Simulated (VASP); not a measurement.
Write the native input for VASP 6.6.1 that does the following.

```yaml
Task: single point
Functional: PBE
Potentials_or_basis: VASP PAW PBE potentials, release 64 (Hf_pv, Sn_d, S)
Cutoff: 500 eV
k_mesh: 6 × 6 × 1
Occupations: gaussian, width 0.1 eV
Spin: no spin polarisation
Dipole_correction: no
Further_INCAR_settings: ALGO = Normal; EDIFF = 1e-06; NBANDS = 44
```

The structure of Hf3SnS4 lies in POSCAR:

```
Hf3SnS4
1.0
    3.7074916399      0.0000000000      0.0000000000
   -1.8537458199      3.2107819444      0.0000000000
    0.0000000000      0.0000000000     16.9101558088
Hf Sn S
3 1 4
Direct
    0.0000000000      0.0000000000      0.0000000000
    0.6666666667      0.3333333333      0.6219212400
    0.3333333333      0.6666666667      0.3780787600
    0.0000000000      0.0000000000      0.5000000000
    0.6666666667      0.3333333333      0.9158043254
    0.3333333333      0.6666666667      0.0841956746
    0.3333333333      0.6666666667      0.7001931733
    0.6666666667      0.3333333333      0.2998068267
```

One way to write it, as run:

INCAR

```
PREC     = Accurate       # precision mode
ENCUT    = 500            # plane-wave cutoff, eV
EDIFF    = 1E-6           # SCF threshold, eV
ISMEAR   = 0              # smearing method
SIGMA    = 0.1            # smearing width, eV
LREAL    = False          # projectors in reciprocal space
LASPH    = True           # aspherical terms in the spheres
NELM     = 120            # most SCF steps
ALGO     = Normal         # electronic algorithm
ISIF     = 2              # what is computed and relaxed
LWAVE    = False          # write WAVECAR
LCHARG   = True           # write CHGCAR
GGA      = PE             # functional
LELF     = True           # ELF
LVHAR    = True         
NBANDS   = 44             # bands
GGA_COMPAT= False
```

KPOINTS

```
regular mesh
0
Gamma
  6 6 1
```

Potentials or basis: VASP PAW PBE potentials, release 64 (Hf_pv, Sn_d, S).

The run is started by

```console
$ cat potpaw_PBE.64/Hf_pv/POTCAR potpaw_PBE.64/Sn_d/POTCAR potpaw_PBE.64/S/POTCAR > POTCAR
$ mpirun -np 1 vasp_std > vasp.out
```

Results of the run:

The pressure is -0.6 GPa and the largest force is 0.104 eV/Å. The band gap on the k mesh is zero (bands 34 and 35 overlap by 0.79 eV).

Caveat: the k points lie up to 0.37 Å⁻¹ apart, too coarse for converged energies and pressures of a metal; spin-orbit coupling is left out, which moves the levels of the heavy elements; this functional lacks dispersion, which binds layers or chains, so the pressure and a relaxed spacing across them are unreliable.

Run time: 110 s on 1 thread of Intel Xeon 8481C, on a shared host, peak memory 0.32 GiB.
